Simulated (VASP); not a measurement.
# Cr (Im-3m) in VASP: notebook

Cr is run at these levels: LDA; tasks: single point.

Everything below comes from runs of VASP 6.6.1. Logs are shortened: lines on timing, memory, paths and dates and some standing lists are left out, and cuts for length are marked.

**1. The cell of the first run**

It takes space group Im-3m (No. 229, cubic). Conventional cell: a = 2.969 Å, b = 2.969 Å, c = 2.969 Å, α = 90.00°, β = 90.00°, γ = 90.00°. Within 3.4 Å of Cr (site symmetry m-3m) lie 14 Cr at 2.57 to 2.97 Å.

**2. Single point, LDA, collinear spin, ferromagnetic start**

INCAR

```
SYSTEM = Cr
ALGO     = Normal         ! electronic algorithm
EDIFF    = 1E-6           ! SCF threshold, eV
ENCUT    = 500            ! plane-wave cutoff, eV
GGA_COMPAT= .False.      
ISIF     = 2              ! what is computed and relaxed
ISMEAR   = -1             ! smearing method
ISPIN    = 2              ! spin polarisation
LASPH    = .True.         ! aspherical terms in the spheres
LCHARG   = .True.         ! write CHGCAR
LELF     = .True.         ! ELF
LMAXMIX  = 4              ! l up to which the mixer works
LORBIT   = 11             ! projections on sites
LREAL    = .False.        ! projectors in reciprocal space
LVHAR    = .True.       
LWAVE    = .False.        ! write WAVECAR
MAGMOM   = 3 3            ! initial moments
NBANDS   = 23             ! bands
NELM     = 200            ! most SCF steps
PREC     = Accurate       ! precision mode
SIGMA    = 0.2            ! smearing width, eV
```

KPOINTS

```
k-points
0
Gamma
  5 5 5
  0 0 0
```

POSCAR

```
Cr
1.0
    2.9688990000      0.0000000000      0.0000000000
    0.0000000000      2.9688990000      0.0000000000
    0.0000000000      0.0000000000      2.9688990000
Cr
2
Direct
    0.0000000000      0.0000000000      0.0000000000
    0.5000000000      0.5000000000      0.5000000000
```

Potentials or basis: VASP PAW LDA potentials, release 64 (Cr_pv).

Launch:

```sh
cat potpaw_LDA.64/Cr_pv/POTCAR > POTCAR
mpirun -np 1 vasp_std > vasp.out
```

OUTCAR:

```text
SYSTEM = Cr
   EDIFF = 1E-6
   ENCUT = 500
   ISIF = 2
   ISMEAR = -1
   ISPIN = 2
   LASPH = .True.
   LORBIT = 11
   LREAL = .False.
   NELM = 200
   PREC = Accurate

 ion  position               nearest neighbor table
   1  0.000  0.000  0.000-   2 2.57   2 2.57   2 2.57   2 2.57   2 2.57   2 2.57   2 2.57   2 2.57

   2  0.500  0.500  0.500-   1 2.57   1 2.57   1 2.57   1 2.57   1 2.57   1 2.57   1 2.57   1 2.57

  LATTYP: Found a simple cubic cell.
 ALAT       =     2.9688990000

  Lattice vectors:

 A1 = (   2.9688990000,   0.0000000000,   0.0000000000)
 A2 = (   0.0000000000,   2.9688990000,   0.0000000000)
 A3 = (   0.0000000000,   0.0000000000,   2.9688990000)

Analysis of symmetry for initial positions (statically):
=====================================================================
 Subroutine PRICEL returns following result:

  LATTYP: Found a body centered cubic cell.
 ALAT       =     2.9688990000

  Lattice vectors:

 A1 = (   1.4844495000,   1.4844495000,  -1.4844495000)
 A2 = (  -1.4844495000,   1.4844495000,   1.4844495000)
 A3 = (   1.4844495000,  -1.4844495000,   1.4844495000)

   2 primitive cells build up your supercell.

 Routine SETGRP: Setting up the symmetry group for a
 simple cubic supercell.

 Subroutine GETGRP returns: Found 48 space group operations
 (whereof 48 operations were pure point group operations)
 out of a pool of 48 trial point group operations.

The static configuration has the point symmetry O_h .

Analysis of symmetry for dynamics (positions and initial velocities):
=====================================================================
 Subroutine PRICEL returns following result:

  LATTYP: Found a body centered cubic cell.
 ALAT       =     2.9688990000

  Lattice vectors:

 A1 = (   1.4844495000,   1.4844495000,  -1.4844495000)
 A2 = (  -1.4844495000,   1.4844495000,   1.4844495000)
 A3 = (   1.4844495000,  -1.4844495000,   1.4844495000)

   2 primitive cells build up your supercell.

 Routine SETGRP: Setting up the symmetry group for a
 simple cubic supercell.

 Subroutine GETGRP returns: Found 48 space group operations
 (whereof 48 operations were pure point group operations)
 out of a pool of 48 trial point group operations.

The dynamic configuration has the point symmetry O_h .

Analysis of structural, dynamic, and magnetic symmetry:
=====================================================================
 Subroutine PRICEL returns following result:

  LATTYP: Found a body centered cubic cell.
 ALAT       =     2.9688990000

  Lattice vectors:

 A1 = (   1.4844495000,   1.4844495000,  -1.4844495000)
 A2 = (  -1.4844495000,   1.4844495000,   1.4844495000)
 A3 = (   1.4844495000,  -1.4844495000,   1.4844495000)

   2 primitive cells build up your supercell.

 Routine SETGRP: Setting up the symmetry group for a
 simple cubic supercell.

 Subroutine GETGRP returns: Found 48 space group operations
 (whereof 48 operations were pure point group operations)
 out of a pool of 48 trial point group operations.

The overall configuration has the point symmetry O_h .

 Subroutine INISYM returns: Found 48 space group operations
 (whereof 48 operations are pure point group operations),
 and found     2 'primitive' translations

----------------------------------------------------------------------------------------

                                     Primitive cell

  volume of cell :      13.0845

  direct lattice vectors                    reciprocal lattice vectors
     1.484449500  1.484449500 -1.484449500     0.336825200  0.336825200  0.000000000
    -1.484449500  1.484449500  1.484449500    -0.000000000  0.336825200  0.336825200
     1.484449500 -1.484449500  1.484449500     0.336825200  0.000000000  0.336825200

  length of vectors
     2.571141955  2.571141955  2.571141955     0.476342766  0.476342766  0.476342766

  position of ions in fractional coordinates (direct lattice)
     0.000000000  0.000000000  0.000000000

  ion indices of the primitive-cell ions
   primitive index   ion index
                 1           1

----------------------------------------------------------------------------------------

 KPOINTS: k-points

Automatic generation of k-mesh.
 Grid dimensions read from file:
 generate k-points for:    5    5    5

 Generating k-lattice:

  Cartesian coordinates                     Fractional coordinates (reciprocal lattice)
     0.067365040  0.000000000  0.000000000     0.200000000  0.000000000  0.000000000
     0.000000000  0.067365040  0.000000000     0.000000000  0.200000000  0.000000000
     0.000000000  0.000000000  0.067365040     0.000000000  0.000000000  0.200000000

  Length of vectors
     0.067365040  0.067365040  0.067365040

  Shift w.r.t. Gamma in fractional coordinates (k-lattice)
     0.000000000  0.000000000  0.000000000

 Subroutine IBZKPT returns following result:
 ===========================================

 Found     10 irreducible k-points:

 Following reciprocal coordinates:
            Coordinates               Weight
  0.000000  0.000000  0.000000      1.000000
  0.200000  0.000000  0.000000      6.000000
  0.400000  0.000000  0.000000      6.000000
  0.200000  0.200000  0.000000     12.000000
  0.400000  0.200000  0.000000     24.000000
  0.400000  0.400000  0.000000     12.000000
  0.200000  0.200000  0.200000      8.000000
  0.400000  0.200000  0.200000     24.000000
  0.400000  0.400000  0.200000     24.000000
  0.400000  0.400000  0.400000      8.000000
   k-points           NKPTS =     10   k-points in BZ     NKDIM =     10   number of bands    NBANDS=     23
   number of dos      NEDOS =    301   number of ions     NIONS =      2
   total plane-waves  NPLWV =  13824
   dimension x,y,z NGX =    24 NGY =   24 NGZ =   24
   dimension x,y,z NGXF=    48 NGYF=   48 NGZF=   48
   ions per type =               2
   NGX,Y,Z   is equivalent  to a cutoff of  13.44, 13.44, 13.44 a.u.
   NGXF,Y,Z  is equivalent  to a cutoff of  26.88, 26.88, 26.88 a.u.
 SYSTEM =  Cr
   PREC   = accura    normal or accurate (medium, high low for compatibility)
   ISTART =      0    job   : 0-new  1-cont  2-samecut
   ICHARG =      2    charge: 1-file 2-atom 10-const
   ISPIN  =      2    spin polarized calculation?
   LNONCOLLINEAR =      F non collinear calculations
   LSORBIT =      F    spin-orbit coupling
   LASPH  =      T    aspherical Exc in radial PAW
   ENCUT  =  500.0 eV  36.75 Ry    6.06 a.u.   5.41  5.41  5.41*2*pi/ulx,y,z
   NELM   =    200;   NELMIN=  2; NELMDL= -5     # of ELM steps
   EDIFF  = 0.1E-05   stopping-criterion for ELM
   LREAL  =      F    real-space projection
   EDIFFG = 0.1E-04   stopping-criterion for IOM
   NSW    =      0    number of steps for IOM
   IBRION =     -1    ionic relax: 0-MD 1-quasi-New 2-CG
   NFREE  =      0    steps in history (QN), initial steepest desc. (CG)
   ISIF   =      2    stress and relaxation
   ISYM   =      2    0-nonsym 1-usesym 2-fastsym
   POTIM  = 0.5000    time-step for ionic-motion
   TEBEG  =    0.0;   TEEND  =   0.0 temperature during run
   PSTRESS=    0.0 pullay stress
   NELECT =      24.0000    total number of electrons
   NUPDOWN=      -1.0000    fix difference up-down
   EMIN   =  10.00;   EMAX   =-10.00  energy-range for DOS
   EFERMI =   0.00;   METHOD = LEGACY
   ISMEAR =    -1;   SIGMA  =   0.20  broadening in eV -4-tet -1-fermi 0-gaus
   EFERMI_NEDOS =   21; number of points for ismear=-14 and -15
   IALGO  =     38    algorithm
   IMIX   =      4    mixing-type and parameters
     AMIX     =   0.40;   BMIX     =  1.00
     AMIX_MAG =   1.60;   BMIX_MAG =  1.00
  volume/ion in A,a.u.               =      13.08        88.30
  Fermi-wavevector in a.u.,A,eV,Ry     =   1.590559  3.005721 34.421085  2.529878
  Thomas-Fermi vector in A             =   2.689235
   LORBIT       =     11    0 simple, 1 ext, 2 COOP (PROOUT), +10 PAW based schemes
   GGA     = CA    functional components
   LHFCALC =     F    Hartree Fock is set to
   AEXX    =    0.0000 exact exchange contribution
   IVDW    =     0    specifies the selected vdW correction
   LEPSILON=     F    determine dielectric tensor
   LRPA    =     F    only Hartree local field effects (RPA)
 spin polarized calculation
  energy-cutoff  :      500.00
  volume of cell :       26.17
 maximum number of plane-waves:       691
 NGX is ok and might be reduce to    24

 number of electron      24.0000017 magnetization       0.0003191

 number of electron      24.0000017 magnetization      -0.0000273

 Free energy of the ion-electron system (eV)
  ---------------------------------------------------
  ext. energy  EPLUGINS =         0.00000000
  ---------------------------------------------------
  free energy    TOTEN  =       -20.74688801 eV

  energy without entropy =      -20.45817597  energy(sigma->0) =      -20.60253199

 E-fermi :   9.0429     XC(G=0): -13.2842

 val. band max:        8.5847573732   @ k =   0.2000   0.0000   0.0000
 cond. band min:       9.0592186615   @ k =   0.4000   0.4000   0.0000
 fundamental gap:      0.4744612883
 Fermi energy:         9.0429485188

 spin component 1

 k-point     1 :       0.0000    0.0000    0.0000
  band No.  band energies     occupation
      1     -33.8107      1.00000
      2     -33.8107      1.00000
      3     -33.8107      1.00000
      4     -33.3673      1.00000
      5     -33.3673      1.00000
      6     -33.3673      1.00000
[... 15 lines left out ...]
     22      18.6462      0.00000
     23      24.9621      0.00000

 k-point     2 :       0.2000    0.0000    0.0000
  band No.  band energies     occupation
      1     -33.8065      1.00000
      2     -33.7659      1.00000
      3     -33.7659      1.00000
      4     -33.4494      1.00000
      5     -33.4072      1.00000
      6     -33.4072      1.00000
[... 15 lines left out ...]
     22      20.2438      0.00000
     23      25.0567      0.00000
[... 180 lines left out ...]
     22      19.4646      0.00000
     23      21.6563      0.00000

 k-point    10 :       0.4000    0.4000    0.4000
  band No.  band energies     occupation
      1     -33.8401      1.00000
      2     -33.7652      1.00000
      3     -33.7652      1.00000
      4     -33.5757      1.00000
      5     -33.5757      1.00000
      6     -33.4997      1.00000
[... 15 lines left out ...]
     22      19.0114      0.00000
     23      20.3890      0.00000
 Fermi energy:         9.0429485188

 spin component 2

 k-point     1 :       0.0000    0.0000    0.0000
  band No.  band energies     occupation
      1     -33.8107      1.00000
      2     -33.8107      1.00000
      3     -33.8107      1.00000
      4     -33.3673      1.00000
      5     -33.3673      1.00000
      6     -33.3673      1.00000
[... 15 lines left out ...]
     22      18.6462      0.00000
     23      24.9621      0.00000

 k-point     2 :       0.2000    0.0000    0.0000
  band No.  band energies     occupation
      1     -33.8065      1.00000
      2     -33.7660      1.00000
      3     -33.7660      1.00000
      4     -33.4494      1.00000
      5     -33.4073      1.00000
      6     -33.4073      1.00000
[... 15 lines left out ...]
     22      20.2438      0.00000
     23      25.0567      0.00000
[... 180 lines left out ...]
     22      19.4646      0.00000
     23      21.6563      0.00000

 k-point    10 :       0.4000    0.4000    0.4000
  band No.  band energies     occupation
      1     -33.8401      1.00000
      2     -33.7653      1.00000
      3     -33.7653      1.00000
      4     -33.5757      1.00000
      5     -33.5757      1.00000
      6     -33.4997      1.00000
[... 15 lines left out ...]
     22      19.0114      0.00000
     23      20.3890      0.00000

------------------------ aborting loop because EDIFF is reached ----------------------------------------

  FORCE on cell =-STRESS in cart. coord.  units (eV):
  Direction    XX          YY          ZZ          XY          YZ          ZX
  --------------------------------------------------------------------------------------
  -------------------------------------------------------------------------------------
  Total       -6.0020733     -6.0020733     -6.0020733     -0.0000000     -0.0000000      0.0000000
  in kB     -367.4731485   -367.4731485   -367.4731485     -0.0000000     -0.0000000      0.0000000
  external PRESSURE =    -367.4731485 kB  Pullay stress =       0.0000000 kB

 VOLUME and BASIS-vectors are now :
 -----------------------------------------------------------------------------
  energy-cutoff  :      500.00
  volume of cell :       26.17
      direct lattice vectors                 reciprocal lattice vectors
     2.968899000  0.000000000  0.000000000     0.336825200  0.000000000  0.000000000
     0.000000000  2.968899000  0.000000000     0.000000000  0.336825200  0.000000000
     0.000000000  0.000000000  2.968899000     0.000000000  0.000000000  0.336825200

 POSITION                                       TOTAL-FORCE (eV/Angst)
 -----------------------------------------------------------------------------------
      0.00000      0.00000      0.00000         0.000000      0.000000      0.000000
      1.48445      1.48445      1.48445        -0.000000     -0.000000     -0.000000
 -----------------------------------------------------------------------------------
    total drift:                                0.000000      0.000000     -0.000000

  FREE ENERGIE OF THE ION-ELECTRON SYSTEM (eV)
  ---------------------------------------------------
  free  energy   TOTEN  =       -20.7468880134 eV

  energy  without entropy=      -20.4581759681  energy(sigma->0) =      -20.60253199

 total charge

# of ion       s       p       d       tot
------------------------------------------
    1        0.388   6.325   4.112  10.826
    2        0.388   6.325   4.112  10.826
--------------------------------------------------
tot          0.776  12.650   8.225  21.651

 magnetization (x)

# of ion       s       p       d       tot
------------------------------------------
    1       -0.000   0.000  -0.000  -0.000
    2       -0.000   0.000  -0.000  -0.000
--------------------------------------------------
tot         -0.000   0.000  -0.000  -0.000
```

It took 9.8 s on 1 thread of Intel Xeon 8481C, shared host; peak memory 0.13 GiB.

What came out:

* Free energy: -20.7469 eV
* Pressure: -36.7 GPa
* Band gap on the k mesh: zero (filled and empty bands overlap)
* Net moment: 0.00 μB per cell
* Valence electrons inside the program's atomic spheres: Cr 10.83

Caveat: the k points lie up to 0.42 Å⁻¹ apart; an empty level that is flat over the whole mesh can mark a ghost state of the potentials, or a narrow d or f band; the moments typed at the start vanished in this run.

**3. Single point, LDA, collinear spin, ferromagnetic start**

INCAR

```
ALGO     = Normal         # electronic algorithm
EDIFF    = 1E-6           # SCF threshold, eV
ENCUT    = 500            # plane-wave cutoff, eV
GGA      = CA             # functional
GGA_COMPAT= F            
ISIF     = 2              # what is computed and relaxed
ISMEAR   = -1             # smearing method
ISPIN    = 2              # spin polarisation
LASPH    = T              # aspherical terms in the spheres
LCHARG   = F              # write CHGCAR
LMAXMIX  = 4              # l up to which the mixer works
LORBIT   = 11             # projections on sites
LREAL    = F              # projectors in reciprocal space
LWAVE    = F              # write WAVECAR
MAGMOM   = 3 3            # initial moments
NBANDS   = 23             # bands
NELM     = 200            # most SCF steps
PREC     = Accurate       # precision mode
SIGMA    = 0.2            # smearing width, eV
```

KPOINTS

```
k-points
0
Gamma
  5 5 5
```

POSCAR is that of step 2.

Potentials or basis: VASP PAW LDA potentials, release 64 (Cr_pv).

Launch:

```sh
cat potpaw_LDA.64/Cr_pv/POTCAR > POTCAR
mpirun -np 1 vasp_std > vasp.out
```

Wall time 6.3 s (1 thread of Intel Xeon 8481C, shared host); peak memory 0.13 GiB.

Results (log left out):

```
Free energy                                           : -20.7469 eV
Pressure                                              : -36.7 GPa
Band gap on the k mesh                                : zero (filled and empty bands overlap)
Net moment                                            : 0.00 μB per cell
Valence electrons inside the program's atomic spheres : Cr 10.83
```

Levels at points of the mesh, in eV from the Fermi level:
Spin up:
| k point | band 10 | band 11 | band 12 | band 13 | band 14 | band 15 |
| --- | --- | --- | --- | --- | --- | --- |
| (0.00, 0.00, 0.00) | -0.71 | -0.71 | -0.71 | 0.98 | 0.98 | 2.14 |
Spin down:
```csv
k point,band 10,band 11,band 12,band 13,band 14,band 15
"(0.00, 0.00, 0.00)",-0.71,-0.71,-0.71,0.98,0.98,2.14
```

Caveat: the k points lie up to 0.42 Å⁻¹ apart; an empty level that is flat over the whole mesh can mark a ghost state of the potentials, or a narrow d or f band; the moments typed at the start vanished in this run.

The gap in the log of VASP goes by the Fermi energy; the results here count the filled bands.